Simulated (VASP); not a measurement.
Here is a VASP 6.6.1 calculation.

Contents of INCAR:

```
SYSTEM = SnO
PREC = Accurate
ENCUT = 520
EDIFF = 1E-6
ISMEAR = 0
SIGMA = 0.15
LREAL = .FALSE.
LASPH = .TRUE.
NELM = 60
ALGO = Fast
ISIF = 2
LWAVE = .FALSE.
LCHARG = .FALSE.
GGA = PS
NBANDS = 28
```

Contents of KPOINTS:

```
regular mesh
0
G
  12 12 10
  0 0 0
```

The input POSCAR:

```
SnO
1.0
    3.6263091335      0.0000000000      0.0000000000
    0.0000000000      3.6263091335      0.0000000000
    0.0000000000      0.0000000000      4.8102990656
Sn O
2 2
Direct
    0.0000000000      0.5000000000      0.2425296443
    0.5000000000      0.0000000000      0.7574703557
    0.0000000000      0.0000000000      0.0000000000
    0.5000000000      0.5000000000      0.0000000000
```

Potentials or basis: VASP PAW PBE potentials, release 64 (Sn_d, O).

Run with:

```sh
$ cat potpaw_PBE.64/Sn_d/POTCAR potpaw_PBE.64/O/POTCAR > POTCAR
$ mpirun -np 1 vasp_std > vasp.out
```

Predict the band gap on the k mesh.

zero (bands 20 and 21 overlap by 0.73 eV).

Estimate the pressure.

11.2 GPa.

Stress tensor (GPa, compression positive):
```
13.66  0.00  0.00
 0.00 13.66  0.00
 0.00  0.00  6.31
```

Caveat: the stress differs along the axes, from 6 to 14 GPa; semilocal functionals underestimate gaps, and a narrow one can read as zero; the PAW data sets were made with another functional, which shifts forces and pressure a little; spin-orbit coupling is left out, which moves the levels of the heavy elements.

The PBEsol single point behind this (4 atoms in its input) took 4 min (wall time) on one MPI rank of virtual AMD Turin. The host was shared, so the time is rough.
